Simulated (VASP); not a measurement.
Write the native input for VASP 6.6.1 that does the following.

| Quantity | Value |
| --- | --- |
| Task | single point |
| Functional | LDA |
| Potentials or basis | VASP PAW LDA potentials, release 64 (Pt_sv_GW) |
| Cutoff | 570 eV |
| k mesh | 21 × 21 × 10 |
| Occupations | gaussian, width 0.15 eV |
| Spin | collinear spin |
| Starting moments | [0.25, 0.25] μB |
| Fixed moment | 0.5 μB |
| Dipole correction | no |
| Further INCAR settings | ALGO = Normal; EDIFF = 1e-06; NBANDS = 29 |

The structure of Pt lies in POSCAR:

```
Pt
1.0
    2.6670688980      0.0000000000      0.0000000000
   -1.3335344490      2.3097494193      0.0000000000
    0.0000000000      0.0000000000      4.6053244732
Pt
2
Direct
    0.6666666667      0.3333333333      0.7500000000
    0.3333333333      0.6666666667      0.2500000000
```

This isn't the form of Pt at room conditions, which is fcc.

One way to write it, as run:

INCAR

```
SYSTEM = Pt
PREC     = Accurate       ! precision mode
ENCUT    = 570            ! plane-wave cutoff, eV
EDIFF    = 1E-6           ! SCF threshold, eV
ISMEAR   = 0              ! smearing method
SIGMA    = 0.15           ! smearing width, eV
LREAL    = .FALSE.        ! projectors in reciprocal space
LASPH    = .TRUE.         ! aspherical terms in the spheres
NELM     = 200            ! most SCF steps
ALGO     = Normal         ! electronic algorithm
ISIF     = 2              ! what is computed and relaxed
LWAVE    = .FALSE.        ! write WAVECAR
LCHARG   = .FALSE.        ! write CHGCAR
ISPIN    = 2              ! spin polarisation
MAGMOM   = 0.25 0.25      ! initial moments
LORBIT   = 11             ! projections on sites
NUPDOWN  = 0.5            ! fixed moment
LMAXMIX  = 4              ! l up to which the mixer works
GGA      = CA             ! functional
NBANDS   = 29             ! bands
GGA_COMPAT= .FALSE.
```

KPOINTS

```
Automatic mesh
0
G
  21 21 10
  0 0 0
```

Potentials or basis: VASP PAW LDA potentials, release 64 (Pt_sv_GW).

The run is started by

```sh
$ cat potpaw_LDA.64/Pt_sv_GW/POTCAR > POTCAR
$ mpirun -np 1 vasp_std > vasp.out
```

Results of the run:

The pressure is 15.9 GPa and the net moment is 0.50 μB per cell. The site moments are Pt +0.27 μB.

Caveat: the cell stands under pressure; the total moment is fixed, so each spin has its own Fermi level and the state may be an excited one.

It took 2.8 min on 1 thread of Intel(R) Xeon(R) 6975P-C (Granite Rapids), with other jobs on the host, peak memory 0.44 GiB.
